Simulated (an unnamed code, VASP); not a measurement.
InSb in VASP and in the unnamed code

File INCAR:

```
SYSTEM = InSb
PREC = Accurate
ENCUT = 520
EDIFF = 1E-6
ISMEAR = 0
SIGMA = 0.15
LREAL = .False.
LASPH = .True.
NELM = 80
ALGO = Normal
ISIF = 2
LWAVE = .False.
LCHARG = .True.
GGA = PE
LELF = .True.
LVHAR = .True.
NBANDS = 16
```

The input KPOINTS:

```
regular mesh
0
Gamma
  16 16 16
  0 0 0
```

File POSCAR:

```
InSb
1.0
    0.0000000000      3.4501219908      3.0520309919
    3.4501219908      0.0000000000      3.0520309919
    3.4501219908      3.4501219908      0.0000000000
In Sb
1 1
Direct
    0.0000000000      0.0000000000      0.0000000000
    0.7500000000      0.7500000000      0.7500000000
```

Input for the unnamed code:

```yaml
crystal:
  lattice:
    - [0.0, 3.4501219908, 3.0520309919]
    - [3.4501219908, 0.0, 3.0520309919]
    - [3.4501219908, 3.4501219908, 0.0]
  atoms:
    - { symbol: In, position: [0.0, 0.0, 0.0] }
    - { symbol: Sb, position: [0.75, 0.75, 0.75] }
basis:
  ecutwfc: 420
kpoints:
  mp_grid: { grid: [16, 16, 16] }
hamiltonian:
  xc: pbe
scf:
  occupations: { method: gaussian, width: 0.15 }
output:
  forces: true
  stress: true
  eigenvalues: true
```

Change from the starting cell: strain +0.040 along x and y, -0.080 along z, atoms carried along.

Alike in both runs: task single point; functional PBE; k mesh 16 × 16 × 16; occupations gaussian, width 0.15 eV; no spin polarisation.

|  | VASP | unnamed code |
| --- | --- | --- |
| version | VASP 6.6.1 | unnamed code |
| potentials or method | VASP PAW PBE potentials, release 64 (In_d, Sb) | scalar-relativistic, plane waves, PAW |
| plane-wave cutoff (eV) | 520 | 420 |
| valence electrons in the cell | 18 | 28 |

```tsv
	VASP	unnamed code	unnamed code less VASP
gap on the k mesh at the Fermi level (eV)	0.15	0.15	-0.001
least direct gap on the mesh (eV)	0.32	0.31	-0.002
pressure (GPa)	0.0	0.0	+0.03
traceless stress, the component that is largest in VASP (GPa)	1.68	1.68	0.000
```

The functional is the same, so the differences come from potentials, cutoffs and numerics. VASP's potentials hold 18 valence electrons a cell and the unnamed code's 28, so a difference there can come from the potentials and not from the codes.

Spin-orbit coupling is off throughout.

Cost of the runs:

- unnamed code: 18 s of wall time on 2 threads of an Arm Neoverse V2, started by `dft run input.yaml --threads 2 --pin off --max-ram 5120MiB --backend cpu --events-out ev --progress --plain --runs-dir out`.

Each run was timed once on a shared host, so it is rough. A run may also have computed things that aren't shown. The unnamed code was a development build.
